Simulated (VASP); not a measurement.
Input of a VASP 6.6.1 run:

POSCAR

```
Ti
1.0
    3.0965177982      0.0000000000      0.0000000000
   -1.5482588991      2.5418607360      0.0000000000
    0.0000000000      0.0000000000      4.8007632232
Ti
2
Direct
    0.3333333333      0.6666666667      0.2500000000
    0.6666666667      0.3333333333      0.7500000000
```

File INCAR.step1:

```
  ALGO = Normal
  EDIFF = 1E-4
  ENCUT = 520
  GGA = PE
  ISMEAR = 1
  LASPH = True
  LCHARG = False
  LREAL = False
  LWAVE = True
  NBANDS = 19
  NELM = 100
  PREC = Accurate
  SIGMA = 0.05
```

Contents of INCAR.step2:

```
  ALGO = Normal
  EDIFF = 1E-7
  ENCUT = 520
  ISIF = 2
  ISMEAR = 1
  ISTART = 1
  LASPH = True
  LCHARG = True
  LELF = True
  LMIXTAU = True
  LREAL = False
  LVHAR = True
  LWAVE = False
  METAGGA = R2SCAN
  NBANDS = 19
  NELM = 100
  PREC = Accurate
  SIGMA = 0.05
```

KPOINTS

```
k-points
0
Gamma
  18 18 10
```

Potentials or basis: VASP PAW PBE potentials, release 64 (Ti_sv).

The run is started by

```sh
$ cat potpaw_PBE.64/Ti_sv/POTCAR > POTCAR
$ cp INCAR.step1 INCAR
$ mpirun -np 1 vasp_std > vasp.out
$ cp INCAR.step2 INCAR
$ mpirun -np 1 vasp_std > vasp.out
```

(1) Estimate the pressure.

(2) What does it give for the band gap on the k mesh?

## Answers

(1) -8.4 GPa.

(2) zero (bands 12 and 13 overlap by 0.96 eV).

Caveat: the cell differs from its parent crystal (normal strain along x +0.0550, normal strain along z +0.0350); the stress differs along the axes, from -12 to -5 GPa; the PAW data sets were made with another functional, which shifts forces and pressure a little.

Timing: the r2SCAN single point behind this (2 atoms in its input) took 12 min of wall time on one MPI rank of Intel Xeon Platinum 8559C (Emerald Rapids). The host was shared with other jobs.
